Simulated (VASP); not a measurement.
# In in VASP: single point with PBE

Aim: the single point of In with PBE.

All numbers are computed with VASP 6.6.1; they aren't measurements. Logs are shortened: lines on timing, memory, paths and dates and some standing lists are left out, and cuts for length are marked.

### Step 1. The cell of the first run

The cell holds a sublattice, 1 atom: a = 3.414 Å, b = 3.414 Å, c = 7.228 Å, α = 90.00°, β = 90.00°, γ = 90.00°.

### Step 2. Single point, PBE

Contents of INCAR:

```
PREC = Accurate
ENCUT = 400
EDIFF = 1E-6
ISMEAR = 0
SIGMA = 0.1
LREAL = F
LASPH = T
NELM = 120
ALGO = Normal
ISIF = 2
LWAVE = F
LCHARG = T
GGA = PE
LELF = T
LVHAR = T
NBANDS = 12
GGA_COMPAT = F
```

Contents of KPOINTS:

```
Automatic mesh
0
Gamma
  10 10 6
```

Contents of POSCAR:

```
In
1.0
    3.4140130000      0.0000000000      0.0000000000
    0.0000000000      3.4140130000      0.0000000000
    0.0000000000      0.0000000000      7.2275610000
In
1
Direct
    0.5000000000      0.5000000000      0.0000000000
```

Potentials or basis: VASP PAW PBE potentials, release 64 (In_d).

The run is started by

```
$ cat potpaw_PBE.64/In_d/POTCAR > POTCAR
$ mpirun -np 1 vasp_std > vasp.out
```

OUTCAR:

```text
PREC = Accurate
   ENCUT = 400
   EDIFF = 1E-6
   ISMEAR = 0
   LREAL = F
   LASPH = T
   NELM = 120
   ISIF = 2
   GGA = PE

 ion  position               nearest neighbor table
   1  0.500  0.500  0.000-

  LATTYP: Found a simple tetragonal cell.
 ALAT       =     3.4140130000
 C/A-ratio  =     2.1170279668

  Lattice vectors:

 A1 = (   3.4140130000,   0.0000000000,   0.0000000000)
 A2 = (   0.0000000000,   3.4140130000,   0.0000000000)
 A3 = (   0.0000000000,   0.0000000000,   7.2275610000)

Analysis of symmetry for initial positions (statically):
=====================================================================
 Subroutine PRICEL returns:
 Original cell was already a primitive cell.

 Routine SETGRP: Setting up the symmetry group for a
 simple tetragonal supercell.

 Subroutine GETGRP returns: Found 16 space group operations
 (whereof 16 operations were pure point group operations)
 out of a pool of 16 trial point group operations.

The static configuration has the point symmetry D_4h.

Analysis of symmetry for dynamics (positions and initial velocities):
=====================================================================
 Subroutine PRICEL returns:
 Original cell was already a primitive cell.

 Routine SETGRP: Setting up the symmetry group for a
 simple tetragonal supercell.

 Subroutine GETGRP returns: Found 16 space group operations
 (whereof 16 operations were pure point group operations)
 out of a pool of 16 trial point group operations.

The dynamic configuration has the point symmetry D_4h.

 Subroutine INISYM returns: Found 16 space group operations
 (whereof 16 operations are pure point group operations),
 and found     1 'primitive' translations

----------------------------------------------------------------------------------------

                                     Primitive cell

  volume of cell :      84.2407

  direct lattice vectors                    reciprocal lattice vectors
     3.414013000  0.000000000  0.000000000     0.292910425  0.000000000  0.000000000
     0.000000000  3.414013000  0.000000000     0.000000000  0.292910425  0.000000000
     0.000000000  0.000000000  7.227561000     0.000000000  0.000000000  0.138359261

  length of vectors
     3.414013000  3.414013000  7.227561000     0.292910425  0.292910425  0.138359261

  position of ions in fractional coordinates (direct lattice)
     0.500000000  0.500000000  0.000000000

  ion indices of the primitive-cell ions
   primitive index   ion index
                 1           1

----------------------------------------------------------------------------------------

 KPOINTS: Automatic mesh

Automatic generation of k-mesh.
 Grid dimensions read from file:
 generate k-points for:   10   10    6

 Generating k-lattice:

  Cartesian coordinates                     Fractional coordinates (reciprocal lattice)
     0.029291043  0.000000000  0.000000000     0.100000000  0.000000000  0.000000000
     0.000000000  0.029291043  0.000000000     0.000000000  0.100000000  0.000000000
     0.000000000  0.000000000  0.023059877     0.000000000  0.000000000  0.166666667

  Length of vectors
     0.029291043  0.029291043  0.023059877

  Shift w.r.t. Gamma in fractional coordinates (k-lattice)
     0.000000000  0.000000000  0.000000000

 Subroutine IBZKPT returns following result:
 ===========================================

 Found     84 irreducible k-points:

 Following reciprocal coordinates:
            Coordinates               Weight
  0.000000  0.000000  0.000000      1.000000
  0.100000  0.000000  0.000000      4.000000
  0.200000  0.000000  0.000000      4.000000
  0.300000  0.000000  0.000000      4.000000
  0.400000  0.000000  0.000000      4.000000
  0.500000  0.000000  0.000000      2.000000
[... 16 lines left out ...]
  0.100000  0.000000  0.166667      8.000000
  0.200000  0.000000  0.166667      8.000000
 [... further k-points ...]
   k-points           NKPTS =     84   k-points in BZ     NKDIM =     84   number of bands    NBANDS=     12
   number of dos      NEDOS =    301   number of ions     NIONS =      1
   total plane-waves  NPLWV =  27648
   dimension x,y,z NGX =    24 NGY =   24 NGZ =   48
   dimension x,y,z NGXF=    48 NGYF=   48 NGZF=   96
   ions per type =               1
   NGX,Y,Z   is equivalent  to a cutoff of  11.69, 11.69, 11.04 a.u.
   NGXF,Y,Z  is equivalent  to a cutoff of  23.37, 23.37, 22.08 a.u.
 SYSTEM =  unknown system
   PREC   = accura    normal or accurate (medium, high low for compatibility)
   ISTART =      0    job   : 0-new  1-cont  2-samecut
   ICHARG =      2    charge: 1-file 2-atom 10-const
   ISPIN  =      1    spin polarized calculation?
   LNONCOLLINEAR =      F non collinear calculations
   LSORBIT =      F    spin-orbit coupling
   LASPH  =      T    aspherical Exc in radial PAW
   ENCUT  =  400.0 eV  29.40 Ry    5.42 a.u.   5.57  5.57 11.79*2*pi/ulx,y,z
   NELM   =    120;   NELMIN=  2; NELMDL= -5     # of ELM steps
   EDIFF  = 0.1E-05   stopping-criterion for ELM
   LREAL  =      F    real-space projection
[... 7 lines left out ...]
   TEBEG  =    0.0;   TEEND  =   0.0 temperature during run
   PSTRESS=    0.0 pullay stress
   NELECT =      13.0000    total number of electrons
   NUPDOWN=      -1.0000    fix difference up-down
   EMIN   =  10.00;   EMAX   =-10.00  energy-range for DOS
   EFERMI =   0.00;   METHOD = LEGACY
   ISMEAR =     0;   SIGMA  =   0.10  broadening in eV -4-tet -1-fermi 0-gaus
   EFERMI_NEDOS =   21; number of points for ismear=-14 and -15
   IALGO  =     38    algorithm
   IMIX   =      4    mixing-type and parameters
     AMIX     =   0.40;   BMIX     =  1.00
     AMIX_MAG =   1.60;   BMIX_MAG =  1.00
  volume/ion in A,a.u.               =      84.24       568.48
  Fermi-wavevector in a.u.,A,eV,Ry     =   0.878109  1.659386 10.491125  0.771076
  Thomas-Fermi vector in A             =   1.998150
   LORBIT       =      0    0 simple, 1 ext, 2 COOP (PROOUT), +10 PAW based schemes
   GGA     = PE    functional components
   LHFCALC =     F    Hartree Fock is set to
   AEXX    =    0.0000 exact exchange contribution
   IVDW    =     0    specifies the selected vdW correction
   LEPSILON=     F    determine dielectric tensor
   LRPA    =     F    only Hartree local field effects (RPA)
 non-spin polarized calculation
 Gauss-broadening in eV      SIGMA  =   0.10
  energy-cutoff  :      400.00
  volume of cell :       84.24
 maximum number of plane-waves:      1552
 NGX is ok and might be reduce to    24
   NGX = 11   NGY = 11   NGZ = 23

 number of electron      13.0000014 magnetization

 Free energy of the ion-electron system (eV)
  ---------------------------------------------------
  ext. energy  EPLUGINS =         0.00000000
  ---------------------------------------------------
  free energy    TOTEN  =        -1.88872195 eV

  energy without entropy =       -1.88360211  energy(sigma->0) =       -1.88616203

 E-fermi :   0.0095     XC(G=0):  -5.1243

 val. band max:       -0.0003869806   @ k =   0.2000   0.0000   0.1667
 cond. band min:       0.0446973962   @ k =   0.5000   0.4000   0.0000
 fundamental gap:      0.0450843768
 Fermi energy:         0.0095402926

 k-point     1 :       0.0000    0.0000    0.0000
  band No.  band energies     occupation
      1     -14.9115      2.00000
      2     -14.8833      2.00000
      3     -14.7406      2.00000
      4     -14.7406      2.00000
      5     -14.6259      2.00000
      6      -6.5919      2.00000
      7      -0.4284      2.00000
      8       2.5946      0.00000
      9       6.3030      0.00000
     10       6.3030      0.00000
     11       9.0005      0.00000
     12       9.3556      0.00000

 k-point     2 :       0.1000    0.0000    0.0000
  band No.  band energies     occupation
      1     -14.8991      2.00000
      2     -14.8719      2.00000
      3     -14.7494      2.00000
      4     -14.7398      2.00000
      5     -14.6331      2.00000
      6      -6.4668      2.00000
      7      -0.2978      1.99999
      8       2.7193      0.00000
      9       4.8918      0.00000
     10       6.4383      0.00000
     11       9.0441      0.00000
     12       9.6205      0.00000

 k-point     3 :       0.2000    0.0000    0.0000
  band No.  band energies     occupation
      1     -14.8893      2.00000
      2     -14.8192      2.00000
      3     -14.7724      2.00000
      4     -14.7379      2.00000
      5     -14.6520      2.00000
      6      -6.0928      2.00000
      7       0.0838      0.29343
      8       2.7277      0.00000
      9       3.1308      0.00000
     10       6.8265      0.00000
     11       8.4367      0.00000
     12       9.9018      0.00000
[... 286 lines left out ...]
 k-point    23 :       0.1000    0.0000    0.1667
  band No.  band energies     occupation
      1     -14.8991      2.00000
      2     -14.8719      2.00000
      3     -14.7494      2.00000
      4     -14.7399      2.00000
      5     -14.6331      2.00000
      6      -6.4645      2.00000
      7      -0.3828      2.00000
      8       3.0171      0.00000
      9       4.8948      0.00000
     10       6.4403      0.00000
     11       7.8623      0.00000
     12       9.6357      0.00000

 k-point    24 :       0.2000    0.0000    0.1667
  band No.  band energies     occupation
      1     -14.8893      2.00000
      2     -14.8192      2.00000
      3     -14.7724      2.00000
      4     -14.7379      2.00000
      5     -14.6520      2.00000
      6      -6.0905      2.00000
      7      -0.0004      1.11165
      8       2.7451      0.00000
      9       3.4112      0.00000
     10       6.8285      0.00000
     11       7.9338      0.00000
     12       9.0235      0.00000

 [... further k-points ...]

------------------------ aborting loop because EDIFF is reached ----------------------------------------

  FORCE on cell =-STRESS in cart. coord.  units (eV):
  Direction    XX          YY          ZZ          XY          YZ          ZX
  --------------------------------------------------------------------------------------
  -------------------------------------------------------------------------------------
  Total       -1.3643848     -1.3643848     -0.0647286      0.0000000      0.0000000     -0.0000000
  in kB      -25.9492825    -25.9492825     -1.2310755      0.0000000      0.0000000     -0.0000000
  external PRESSURE =     -17.7098801 kB  Pullay stress =       0.0000000 kB

 VOLUME and BASIS-vectors are now :
 -----------------------------------------------------------------------------
  energy-cutoff  :      400.00
  volume of cell :       84.24
      direct lattice vectors                 reciprocal lattice vectors
     3.414013000  0.000000000  0.000000000     0.292910425  0.000000000  0.000000000
     0.000000000  3.414013000  0.000000000     0.000000000  0.292910425  0.000000000
     0.000000000  0.000000000  7.227561000     0.000000000  0.000000000  0.138359261

 POSITION                                       TOTAL-FORCE (eV/Angst)
 -----------------------------------------------------------------------------------
      1.70701      1.70701      0.00000         0.000000      0.000000      0.000000
 -----------------------------------------------------------------------------------
    total drift:                                0.000000     -0.000000     -0.000000

  FREE ENERGIE OF THE ION-ELECTRON SYSTEM (eV)
  ---------------------------------------------------
  free  energy   TOTEN  =        -1.8887219545 eV

  energy  without entropy=       -1.8836021054  energy(sigma->0) =       -1.88616203
```

Wall time 74 s (1 thread of AMD EPYC 7R13, shared host); peak memory 0.17 GiB.

What came out:

```
Free energy : -1.8887 eV
Pressure    : -1.8 GPa
```

Stress tensor (GPa, compression positive):
```
-2.59  0.00  0.00
 0.00 -2.59  0.00
 0.00  0.00 -0.12
```

Levels at points of the mesh, in eV from the Fermi level:
| k point | band 4 | band 5 | band 6 | band 7 | band 8 | band 9 | band 10 | band 11 |
| --- | --- | --- | --- | --- | --- | --- | --- | --- |
| (0.00, 0.00, 0.00) | -14.75 | -14.64 | -6.60 | -0.44 | 2.59 | 6.29 | 6.29 | 8.99 |
| (0.50, 0.00, 0.00) | -14.71 | -14.68 | -4.25 | -1.62 | 1.74 | 4.83 | 5.66 | 5.88 |
| (0.50, 0.50, 0.00) | -14.75 | -14.55 | -1.76 | 0.34 | 0.34 | 3.82 | 4.39 | 7.54 |
| (0.00, 0.00, 0.50) | -14.75 | -14.64 | -6.59 | -0.74 | 4.51 | 5.14 | 6.30 | 6.30 |
| (0.50, 0.00, 0.50) | -14.71 | -14.68 | -4.24 | -1.60 | 1.54 | 4.09 | 7.41 | 8.12 |
| (0.50, 0.50, 0.50) | -14.75 | -14.55 | -1.75 | 0.35 | 0.35 | 3.68 | 4.45 | 6.93 |

Caveat: spin-orbit coupling is left out, which moves the levels of the heavy elements.
